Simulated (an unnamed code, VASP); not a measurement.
## Pb8S7 in VASP and in the unnamed code

```
Pb S
1.0
     0.00000   -5.93357    0.00000
     5.93357    0.00000    0.00000
     0.00000    0.00000   11.86822
Pb S
8 7
Direct
  0.25000 0.46483 0.13067
  0.75000 0.96694 0.11701
  0.75000 0.36757 0.87709
  0.25000 0.93676 0.86238
  0.75000 0.53306 0.38299
  0.25000 0.03517 0.36933
  0.25000 0.56324 0.63762
  0.75000 0.13243 0.62291
  0.25000 0.09814 0.60533
  0.25000 0.57322 0.39903
  0.75000 0.01053 0.34929
  0.25000 0.40186 0.89467
  0.75000 0.75000 0.75000
  0.75000 0.48947 0.15071
  0.25000 0.92678 0.10097
```

Change from the starting cell: atom 13 (S) set half-way to the vacancy, atoms relaxed in the symmetry of that start.

Alike in both runs: functional PBE; dispersion D3(BJ); k mesh 4 × 4 × 2; occupations gaussian, width 0.05 eV; no spin polarisation.

The unnamed code relaxed the structure, and its values are those at the end. VASP's run is a single point on that final structure, the one shown.

```csv
,VASP,unnamed code
version,VASP 6.6.1,unnamed code
potentials or method,"VASP PAW PBE potentials, release 64 (Pb_d, S)","scalar-relativistic, plane waves, PAW"
plane-wave cutoff (eV),520,420
valence electrons in the cell,154,154
```

```tsv
	VASP	unnamed code	unnamed code less VASP
gap on the k mesh at the Fermi level (eV)	none	none	-
pressure (GPa)	-1.0	-1.0	+0.07
rms of the force components (eV/Å)	0.005	0.004	-0.0011
```

A gap of «none» marks a metal or a gap that the smearing closes. The unnamed code's warnings: dispersion switch in reach, stress scf threshold loose, structure snapped to symmetry.

Spin-orbit coupling is off throughout.

How long it took:

- unnamed code: 148 s of wall time on 4 threads (processor not recorded), started by `dft run input.yaml --threads 4 --pin off --max-ram 9216MiB --backend cpu --events-out ev --progress --plain --runs-dir out`.

Each time is that of a single run on a host shared with other jobs, which can slow it. The unnamed code's time covers its whole relaxation, of 14 steps. The unnamed code was a development build.
